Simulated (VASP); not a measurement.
Write the native input for VASP 6.6.1 that does the following.

```yaml
Task: single point
Functional: LDA
Potentials_or_basis: VASP PAW LDA potentials, release 64 (Cr_pv)
Cutoff: 520 eV
k_mesh: 26 × 26 × 26
Occupations: fermi-dirac, width 0.1 eV
Spin: no spin polarisation
Dipole_correction: no
Further_INCAR_settings: ALGO = Normal; EDIFF = 1e-07; NBANDS = 12
```

The structure of Cr lies in POSCAR:

```
Cr
1.0
   -1.4304788467      1.4304788467      1.4304788467
    1.4304788467     -1.4304788467      1.4304788467
    1.4304788467      1.4304788467     -1.4304788467
Cr
1
Direct
    0.0000000000      0.0000000000      0.0000000000
```

This cell differs from its parent crystal: volume scaled by 1.08.

These files were run (other wordings do the same):

INCAR

```
  PREC = Accurate
  ENCUT = 520
  EDIFF = 1E-7
  ISMEAR = -1
  SIGMA = 0.1
  LREAL = F
  LASPH = T
  NELM = 60
  ALGO = Normal
  ISIF = 2
  LWAVE = F
  LCHARG = T
  GGA = CA
  LELF = T
  LVHAR = T
  NBANDS = 12
```

KPOINTS

```
regular mesh
0
Gamma
  26 26 26
```

Potentials or basis: VASP PAW LDA potentials, release 64 (Cr_pv).

Run with:

```bash
$ cat potpaw_LDA.64/Cr_pv/POTCAR > POTCAR
$ mpirun -np 1 vasp_std > vasp.out
```

Results of the run:

* Pressure: -19.6 GPa
* Band gap on the k mesh: zero (band 6 reaches 13.02 eV, above the bottom of band 7 at 9.70 eV)

Caveat: the run has no spin polarisation.

Run time: 33 s on 1 thread of Intel(R) Xeon(R) Platinum 8488C (Sapphire Rapids), with other jobs on the host, peak memory 0.17 GiB.
